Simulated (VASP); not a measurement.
# Ti2WO4 (P4/mmm) in VASP: a series of runs, part 2 of 2

VASP 6.6.1. Earlier steps stand in the parts before.

### Step 4. Relaxation of cell and atoms, PBE, collinear spin

This run uses another cell than the first one, of 12.36 Å³/atom.

INCAR

```
PREC = Accurate
ENCUT = 600
EDIFF = 1E-7
ISMEAR = 0
SIGMA = 0.15
LREAL = False
LASPH = True
NELM = 150
ALGO = Normal
ISIF = 3
LWAVE = False
LCHARG = False
ISPIN = 2
MAGMOM = 1 1 0 0 0 0 0
LORBIT = 11
LMAXMIX = 4
GGA = PE
IBRION = 2
NSW = 36
EDIFFG = -0.08
```

KPOINTS

```
Automatic mesh
0
Gamma
  2 2 4
```

POSCAR

```
Ti2WO4
1.0
    5.2979921900      0.0000000000      0.0000000000
    0.0000000000      5.2979921900      0.0000000000
    0.0000000000      0.0000000000      3.0812591000
Ti W O
2 1 4
Direct
    0.5000000000      0.0000000000      0.5000000000
    0.0000000000      0.5000000000      0.5000000000
    0.0000000000      0.0000000000      0.0000000000
    0.2332299900      0.2332299900      0.0000000000
    0.7667700100      0.2332299900      0.0000000000
    0.7667700100      0.7667700100      0.0000000000
    0.2332299900      0.7667700100      0.0000000000
```

Potentials or basis: VASP PAW PBE potentials, release 64 (Ti_sv, W_sv, O).

On the command line:

```
$ cat potpaw_PBE.64/Ti_sv/POTCAR potpaw_PBE.64/W_sv/POTCAR potpaw_PBE.64/O/POTCAR > POTCAR
$ mpirun -np 1 vasp_std > vasp.out
```

OUTCAR:

```text
PREC = Accurate
   ENCUT = 600
   EDIFF = 1E-7
   ISMEAR = 0
   LREAL = False
   LASPH = True
   NELM = 150
   ISIF = 3
   ISPIN = 2
   LORBIT = 11
   GGA = PE
   IBRION = 2
   NSW = 36
   EDIFFG = -0.08

 ion  position               nearest neighbor table
   1  0.500  0.000  0.500-   4 2.43   5 2.43   6 2.43   7 2.43   4 2.43   5 2.43   6 2.43   7 2.43
                             3 3.06   3 3.06   3 3.06   3 3.06
   2  0.000  0.500  0.500-   4 2.43   5 2.43   6 2.43   7 2.43   4 2.43   5 2.43   6 2.43   7 2.43
                             3 3.06   3 3.06   3 3.06   3 3.06
   3  0.000  0.000  0.000-   4 1.75   5 1.75   6 1.75   7 1.75   1 3.06   2 3.06   1 3.06   2 3.06
                             2 3.06   2 3.06   1 3.06   1 3.06
   4  0.233  0.233  0.000-   3 1.75   2 2.43   1 2.43   1 2.43   2 2.43
   5  0.767  0.233  0.000-   3 1.75   2 2.43   1 2.43   1 2.43   2 2.43
   6  0.767  0.767  0.000-   3 1.75   2 2.43   1 2.43   1 2.43   2 2.43
   7  0.233  0.767  0.000-   3 1.75   2 2.43   1 2.43   1 2.43   2 2.43

  LATTYP: Found a simple tetragonal cell.
 ALAT       =     5.2979921900
 C/A-ratio  =     0.5815899664

  Lattice vectors:

 A1 = (   5.2979921900,   0.0000000000,   0.0000000000)
 A2 = (   0.0000000000,   5.2979921900,   0.0000000000)
 A3 = (   0.0000000000,   0.0000000000,   3.0812591000)

Analysis of symmetry for initial positions (statically):
=====================================================================
 Subroutine PRICEL returns:
 Original cell was already a primitive cell.

[... 392 lines left out ...]
  ---------------------------------------------------
  ext. energy  EPLUGINS =         0.00000000
  ---------------------------------------------------
  free energy    TOTEN  =       -61.45006320 eV

  energy without entropy =      -61.41122477  energy(sigma->0) =      -61.43064399

 E-fermi :   8.6497     XC(G=0): -12.0866

 val. band max:        8.5365649753   @ k =   0.5000   0.0000   0.2500
 cond. band min:       8.7515180841   @ k =   0.5000   0.0000   0.0000
 fundamental gap:      0.2149531088
 Fermi energy:         8.6496965389

 spin component 1

 k-point     1 :       0.0000    0.0000    0.0000
  band No.  band energies     occupation
      1     -66.2865      1.00000
      2     -49.5996      1.00000
      3     -49.5953      1.00000
      4     -30.9014      1.00000
      5     -30.9014      1.00000
      6     -29.8497      1.00000
[... 358 lines left out ...]
     37      10.9956      0.00000
     38      11.0926      0.00000
 Fermi energy:         8.6496965389

 spin component 2

 k-point     1 :       0.0000    0.0000    0.0000
  band No.  band energies     occupation
      1     -66.2865      1.00000
      2     -49.5996      1.00000
      3     -49.5954      1.00000
      4     -30.9014      1.00000
      5     -30.9014      1.00000
      6     -29.8497      1.00000
[... 392 lines left out ...]
  FREE ENERGIE OF THE ION-ELECTRON SYSTEM (eV)
  ---------------------------------------------------
  free  energy   TOTEN  =       -61.4500632046 eV

  energy  without entropy=      -61.4112247664  energy(sigma->0) =      -61.43064399

 reached required accuracy - stopping structural energy minimisation

 total charge

# of ion       s       p       d       tot
------------------------------------------
    1        2.124   6.097   1.859  10.080
    2        2.124   6.097   1.859  10.080
    3        2.418   6.454   3.382  12.255
    4        1.570   3.437   0.000   5.007
    5        1.570   3.437   0.000   5.007
    6        1.570   3.437   0.000   5.007
    7        1.570   3.437   0.000   5.007
--------------------------------------------------
tot         12.945  32.398   7.101  52.444

 magnetization (x)

# of ion       s       p       d       tot
------------------------------------------
    1       -0.000  -0.000  -0.000  -0.000
    2       -0.000  -0.000  -0.000  -0.000
    3       -0.000  -0.000  -0.000  -0.000
    4       -0.000   0.000   0.000   0.000
    5       -0.000   0.000   0.000   0.000
    6       -0.000   0.000   0.000   0.000
    7       -0.000   0.000   0.000   0.000
--------------------------------------------------
tot         -0.000   0.000  -0.000  -0.000
```

OSZICAR:

```text
N       E                     dE             d eps       ncg     rms          rms(c)
DAV:   1     0.921174231036E+03    0.92117E+03   -0.34601E+04  1368   0.208E+03
DAV:   2     0.713652386220E+02   -0.84981E+03   -0.81536E+03  1438   0.615E+02
DAV:   3    -0.617945259843E+02   -0.13316E+03   -0.12991E+03  1878   0.211E+02
DAV:   4    -0.705594911523E+02   -0.87650E+01   -0.85424E+01  2056   0.529E+01
[... 231 lines left out ...]
DAV:   6    -0.614500585055E+02    0.19606E-04   -0.15253E-04  1704   0.652E-02    0.316E-02
DAV:   7    -0.614500624977E+02   -0.39922E-05   -0.16853E-05  1914   0.298E-02    0.120E-02
DAV:   8    -0.614500629506E+02   -0.45285E-06   -0.74015E-06  1772   0.130E-02    0.310E-03
DAV:   9    -0.614500631522E+02   -0.20164E-06   -0.42089E-07  1526   0.401E-03    0.113E-03
DAV:  10    -0.614500632046E+02   -0.52381E-07   -0.35164E-08   786   0.132E-03
  13 F= -.61450063E+02 E0= -.61430644E+02  d E =-.208125E-01  mag=    -0.0000
```

CONTCAR:

```text
Ti2WO4
   1.00000000000000
     5.2564192703718273   -0.0000000000000000    0.0000000000000000
     0.0000000000000000    5.2564192703718273   -0.0000000000000000
    -0.0000000000000000   -0.0000000000000000    2.7581693126582341
  Ti              W               O
     2     1     4
Direct
     0.5000000000000000    0.0000000000000000    0.5000000000000000
     0.0000000000000000    0.5000000000000000    0.5000000000000000
     0.0000000000000000    0.0000000000000000    0.0000000000000000
     0.2631079822584807    0.2631079822584807    0.0000000000000000
     0.7368920177415191    0.2631079822584807    0.0000000000000000
     0.7368920177415191    0.7368920177415191    0.0000000000000000
     0.2631079822584807    0.7368920177415191    0.0000000000000000

  0.00000000E+00  0.00000000E+00  0.00000000E+00
  0.00000000E+00  0.00000000E+00  0.00000000E+00
  0.00000000E+00  0.00000000E+00  0.00000000E+00
  0.00000000E+00  0.00000000E+00  0.00000000E+00
  0.00000000E+00  0.00000000E+00  0.00000000E+00
  0.00000000E+00  0.00000000E+00  0.00000000E+00
  0.00000000E+00  0.00000000E+00  0.00000000E+00
```

Wall time 23 min (1 thread of Intel Xeon Platinum 8259CL at 2.50GHz (Skylake/Cascade Lake), shared host); peak memory 0.3 GiB.

What came out:

* Free energy: -61.4501 eV
* Relaxed volume: 10.89 Å³/atom
* Relaxed cell: a = 5.256 Å, b = 5.256 Å, c = 2.758 Å, α = 90.00°, β = 90.00°, γ = 90.00°
* Space group after relaxing (to 0.1 Å): P4/mmm (No. 123)
* Pressure after relaxing: -0.4 GPa
* Largest force after relaxing: 0.014 eV/Å
* Band gap on the k mesh: zero (filled and empty bands overlap)
* Net moment: 0.00 μB per cell
* Valence electrons inside the program's atomic spheres: Ti 10.08; W 12.26; O 5.01

Forces in eV/Å, atoms in the order of the input:
```
Ti   0.000  0.000  0.000
Ti   0.000  0.000  0.000
W    0.000  0.000  0.000
O    0.010  0.010  0.000
O   -0.010  0.010  0.000
O   -0.010 -0.010  0.000
O    0.010 -0.010  0.000
```

Final structure:
```yaml
crystal:
  lattice:
    - [5.25642, 0.00000, 0.00000]
    - [0.00000, 5.25642, 0.00000]
    - [0.00000, 0.00000, 2.75817]
  atoms:
    - { symbol: Ti, position: [0.50000, 0.00000, 0.50000] }
    - { symbol: Ti, position: [0.00000, 0.50000, 0.50000] }
    - { symbol: W, position: [0.00000, 0.00000, 0.00000] }
    - { symbol: O, position: [0.26311, 0.26311, 0.00000] }
    - { symbol: O, position: [0.73689, 0.26311, 0.00000] }
    - { symbol: O, position: [0.73689, 0.73689, 0.00000] }
    - { symbol: O, position: [0.26311, 0.73689, 0.00000] }
```

Levels at points of the mesh, in eV from the Fermi level:
Spin up:
```
           k point  band 29  band 30  band 31  band 32  band 33  band 34
(0.00, 0.00, 0.00)    -2.94    -1.93    -1.79    -0.48     0.74     0.74
(0.50, 0.00, 0.00)    -2.90    -1.49    -1.31     0.10     0.35     1.32
(0.50, 0.50, 0.00)    -3.92    -1.22    -1.22     0.58     0.58     1.03
(0.00, 0.00, 0.50)    -0.89    -0.77    -0.77     0.27     0.27     0.37
(0.50, 0.00, 0.50)    -2.18    -0.96    -0.23     1.17     1.48     1.71
(0.50, 0.50, 0.50)    -2.05    -2.05     0.52     0.76     1.02     1.02
```
Spin down:
| k point | band 28 | band 29 | band 30 | band 31 | band 32 | band 33 | band 34 | band 35 |
| --- | --- | --- | --- | --- | --- | --- | --- | --- |
| (0.00, 0.00, 0.00) | -3.19 | -2.94 | -1.93 | -1.79 | -0.48 | 0.74 | 0.74 | 0.80 |
| (0.50, 0.00, 0.00) | -3.57 | -2.90 | -1.49 | -1.31 | 0.10 | 0.35 | 1.32 | 1.48 |
| (0.50, 0.50, 0.00) | -3.92 | -3.92 | -1.22 | -1.22 | 0.58 | 0.58 | 1.03 | 1.15 |
| (0.00, 0.00, 0.50) | -3.03 | -0.89 | -0.77 | -0.77 | 0.27 | 0.27 | 0.37 | 0.80 |
| (0.50, 0.00, 0.50) | -2.53 | -2.18 | -0.96 | -0.23 | 1.17 | 1.48 | 1.71 | 1.73 |
| (0.50, 0.50, 0.50) | -3.62 | -2.05 | -2.05 | 0.52 | 0.76 | 1.02 | 1.02 | 2.08 |

Caveat: the k points lie up to 0.60 Å⁻¹ apart in the final cell, too coarse for converged energies and pressures of a metal; spin-orbit coupling is left out, which moves the levels of the heavy elements; semilocal functionals often make such compounds metallic where correlation or magnetic order opens a gap, which also shifts bond lengths.

### Step 5. Summary

```csv
task,spin,cell,k mesh,cutoff (eV),smearing,gap on the mesh (eV),pressure (GPa),moment (μB),largest force (eV/Å)
single point,collinear,"a = 5.254, b = 5.254, c = 2.755 Å, 7 atoms, atomic positions A",2 × 2 × 4,520,gaussian 0.15 eV,none,0.6,0.00,0.14
single point,off,"a = 5.272, b = 5.272, c = 2.700 Å, 7 atoms, atomic positions A",6 × 6 × 12,520,gaussian 0.1 eV,none,1.2,-,0.14
relaxation of cell and atoms,collinear,"relaxed from a = 5.298, b = 5.298, c = 3.081 Å, 7 atoms, atomic positions B",2 × 2 × 4,600,gaussian 0.15 eV,none,-0.4,0.00,0.01
```

Alike in all rows: level PBE; potentials or basis VASP PAW PBE potentials, release 64 (Ti_sv, W_sv, O).

Caveats: some runs use coarse meshes; spin-orbit coupling is left out, which moves the levels of the heavy elements; semilocal functionals often make such compounds metallic where correlation or magnetic order opens a gap, which also shifts bond lengths.

Total energies depend on the potentials used, so only differences within one code and one set of settings carry meaning.

The gap in the log of VASP goes by the Fermi energy; the results here count the filled bands.